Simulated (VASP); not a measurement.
Wanted: the native input for a VASP 6.6.1 run.

| Quantity | Value |
| --- | --- |
| Task | single point |
| Functional | PBE |
| Potentials or basis | VASP PAW PBE potentials, release 64 (Mg, O) |
| Cutoff | 520 eV |
| k mesh | 9 × 9 × 1 |
| Occupations | gaussian, width 0.02 eV |
| Spin | no spin polarisation |
| Dipole correction | yes |
| Further INCAR settings | ALGO = Normal; EDIFF = 1e-06; NBANDS = 11; NELMDL = -8 |

The structure of MgO lies in POSCAR:

```
MgO
1.0
    3.4340000000      0.0000000000      0.0000000000
   -1.7170000000      2.9739312366      0.0000000000
    0.0000000000      0.0000000000     28.0000000000
Mg O
1 1
Direct
    0.3333333333      0.6666666667      0.5101964286
    0.6666666667      0.3333333333      0.4898035714
```

The input as run:

INCAR

```
SYSTEM = MgO
PREC = Accurate
ENCUT = 520
EDIFF = 1E-6
ISMEAR = 0
SIGMA = 0.02
LREAL = .False.
LASPH = .True.
NELM = 120
ALGO = Normal
ISIF = 2
LWAVE = .False.
LCHARG = .False.
LDIPOL = .True.
IDIPOL = 3
DIPOL = 0.5 0.5 0.500
GGA = PE
NBANDS = 11
GGA_COMPAT = .False.
NELMDL = -8
```

KPOINTS

```
regular mesh
0
Gamma
  9 9 1
  0 0 0
```

Potentials or basis: VASP PAW PBE potentials, release 64 (Mg, O).

Run with:

```console
$ cat potpaw_PBE.64/Mg/POTCAR potpaw_PBE.64/O/POTCAR > POTCAR
$ mpirun -np 1 vasp_std > vasp.out
```

Results of the run:

* Largest force: 2.862 eV/Å
* Band gap on the k mesh: 1.76 eV

Run time: 2.5 min on 1 thread of Intel(R) Xeon(R) Processor (Emerald Rapids), with other jobs on the host, peak memory 0.42 GiB.
